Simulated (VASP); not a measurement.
Write the native input for VASP 6.6.1 that does the following.

```yaml
Task: single point
Functional: r2SCAN
Dispersion: D3(BJ)
Potentials_or_basis: VASP PAW PBE potentials, release 64 (Pt, Se)
Cutoff: 520 eV
k_mesh: 8 × 6 × 4
Occupations: gaussian, width 0.05 eV
Spin: collinear spin
Starting_moments: "[1.0, 1.0, 0.0, 0.0, 0.0, 0.0] μB"
Dipole_correction: no
Further_INCAR_settings: ALGO = Normal; EDIFF = 1e-06; NBANDS = 35
```

PtSe2:

```xyz
6
Lattice="-3.7294 0.0000 0.0000 0.0000 0.0000 -5.2280 0.0000 -6.4595 0.0000" Properties=species:S:1:pos:R:3 pbc="T T T"
Pt    0.0000    0.0000    0.0000
Pt   -1.8647   -3.2297    0.0000
Se    0.0000    2.1532    1.2954
Se    1.8647    1.0766    3.9325
Se   -1.8647   -1.0766    1.2954
Se    0.0000   -2.1532    3.9325
```

The input as run:

POSCAR

```
PtSe2
1.0
   -3.7293838315      0.0000000000      0.0000000000
    0.0000000000      0.0000000000     -5.2279896570
    0.0000000000     -6.4594822771      0.0000000000
Pt Se
2 4
Direct
    0.0000000000      0.0000000000      0.0000000000
    0.5000000000      0.0000000000      0.5000000000
    0.0000000000     -0.2477898310     -0.3333333333
   -0.5000000000     -0.7522101690     -0.1666666667
    0.5000000000     -0.2477898310      0.1666666667
    0.0000000000     -0.7522101690      0.3333333333
```

INCAR.step1

```
SYSTEM = PtSe2
PREC = Accurate
ENCUT = 520
ISMEAR = 0
SIGMA = 0.05
LREAL = .False.
LASPH = .True.
NELM = 150
ISPIN = 2
MAGMOM = 1 1 0 0 0 0
LMAXMIX = 4
NBANDS = 35
GGA = PE
ALGO = Normal
EDIFF = 1E-4
LWAVE = .True.
LCHARG = .False.
KPAR = 4
```

INCAR.step2

```
SYSTEM = PtSe2
PREC = Accurate
ENCUT = 520
EDIFF = 1E-6
ISMEAR = 0
SIGMA = 0.05
LREAL = .False.
LASPH = .True.
NELM = 150
ALGO = Normal
ISIF = 2
LWAVE = .False.
LCHARG = .True.
ISPIN = 2
MAGMOM = 1 1 0 0 0 0
LORBIT = 11
LMAXMIX = 4
METAGGA = R2SCAN
LMIXTAU = .True.
IVDW = 12
VDW_S6 = 1.0
VDW_S8 = 0.78981345
VDW_A1 = 0.49484001
VDW_A2 = 5.73083694
LVHAR = .True.
NBANDS = 35
ISTART = 1
KPAR = 4
```

KPOINTS

```
regular mesh
0
Gamma
  8 6 4
  0 0 0
```

Potentials or basis: VASP PAW PBE potentials, release 64 (Pt, Se).

Launch:

```sh
$ cat potpaw_PBE.64/Pt/POTCAR potpaw_PBE.64/Se/POTCAR > POTCAR
$ cp INCAR.step1 INCAR
$ mpirun -np 4 vasp_std > vasp.out
$ cp INCAR.step2 INCAR
$ mpirun -np 4 vasp_std > vasp.out
```

It gave:

- Pressure: 0.1 GPa
- Largest force: 0.021 eV/Å
- Band gap on the k mesh: zero (filled and empty bands overlap)
- Net moment: 0.00 μB per cell
- Valence electrons inside the program's atomic spheres: Pt 9.36; Se 3.83
- Dispersion energy per atom: -0.216 eV

Caveat: the PAW data sets were made with another functional, which shifts forces and pressure a little; spin-orbit coupling is left out, which moves the levels of the heavy elements.

Wall time 14 min on 4 MPI ranks on Oxide Virtual Turin-like Processor, on a shared host, peak memory 0.58 GiB a rank.
